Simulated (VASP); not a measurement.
Input of a VASP 6.6.1 run:

File INCAR:

```
SYSTEM = Hf8O17
ALGO = Normal
EDIFF = 1E-6
ENCUT = 520
GGA = PE
GGA_COMPAT = .FALSE.
ISIF = 2
ISMEAR = -1
LASPH = .TRUE.
LCHARG = .TRUE.
LELF = .TRUE.
LREAL = .FALSE.
LVHAR = .TRUE.
LWAVE = .FALSE.
NBANDS = 109
NELECT = 184.0
NELM = 120
PREC = Accurate
SIGMA = 0.01
```

Contents of KPOINTS:

```
k-points
0
G
  1 1 1
  0 0 0
```

File POSCAR:

```
Hf8O17
1.0
    0.0000000000      5.0697034800      5.1017273300
    5.2943205200      0.0000000000      5.1017273300
    5.2943205200      5.0697034800      0.0000000000
Hf O
8 17
Direct
    0.2697456791      0.0125130358      0.0323777106
    0.7470622162      0.5023193340      0.5027150193
    0.3208125060      0.4878816349      0.9574141252
    0.7695942172      1.0257539870      0.4898386126
    0.2468872426      0.0326600377      0.5101278402
    0.7833969530      0.5724855849     -0.0201984710
    0.2582747210      0.5089154377      0.4568611867
    0.8002420273      1.0197135288      0.9741581985
    0.0929599348      0.3394359691     -0.0087415970
    0.4850430384      0.7513881921      0.6299186201
    0.4380554717      0.4210772722      0.6606636194
    0.9215865961      0.9595321661      0.2011465228
    0.1064500812      0.4157034617      0.3362566785
    0.6061260702      0.9164637308      0.8332792183
    0.3825231697      0.6426917549      0.1136997376
    0.8810245601      0.1403932192      0.6199555328
    0.1919684660      0.8676563728      0.3843798375
    0.6849798568      0.3729449696      0.8919784469
    0.4324647469      0.1324311822      0.1125823177
    0.9234500801      0.6316310693      0.6158292941
    0.1413881178      0.0957360799      0.7918425965
    0.7007630342      0.7337205293      0.2050295863
    0.0463210299      0.7469499033      0.8646079856
    0.4689199687      0.1814050655      0.4361852349
    0.7415182688      0.3543866352      0.3040566885
```

Potentials or basis: VASP PAW PBE potentials, release 64 (Hf_pv, O).

Command:

```console
$ cat potpaw_PBE.64/Hf_pv/POTCAR potpaw_PBE.64/O/POTCAR > POTCAR
$ mpirun -np 1 vasp_gam > vasp.out
```

Problem. Predict the largest force.

Solution. 0.109 eV/Å.

Forces on the atoms (eV/Å):
```
Hf   0.054 -0.020  0.011
Hf  -0.045 -0.066 -0.075
Hf  -0.093 -0.028 -0.021
Hf   0.060 -0.066  0.052
Hf   0.077  0.057  0.023
Hf   0.056  0.077  0.039
Hf  -0.045 -0.023  0.003
Hf  -0.030  0.018 -0.002
O   -0.024  0.006 -0.014
O   -0.047 -0.060 -0.035
O    0.047 -0.026  0.052
O    0.042 -0.051  0.009
O    0.046  0.048 -0.010
O   -0.039  0.030 -0.023
O    0.049  0.016 -0.023
O    0.006  0.006 -0.011
O   -0.007 -0.037  0.051
O   -0.039 -0.033 -0.062
O   -0.028 -0.068  0.029
O    0.002  0.042  0.037
O   -0.057  0.038 -0.021
O   -0.040  0.044  0.031
O    0.032  0.058 -0.009
O    0.030  0.029 -0.036
O   -0.009  0.010  0.002
```

Caveat: the k points lie up to 1.06 Å⁻¹ apart, too coarse for converged energies, forces and pressures; the cell carries a net charge on a neutralising background, which shifts energy and pressure.

The PBE single point behind this (25 atoms in its input) took 1.8 min of wall time on one MPI rank of Intel Xeon 8481C. The host was shared with other jobs.
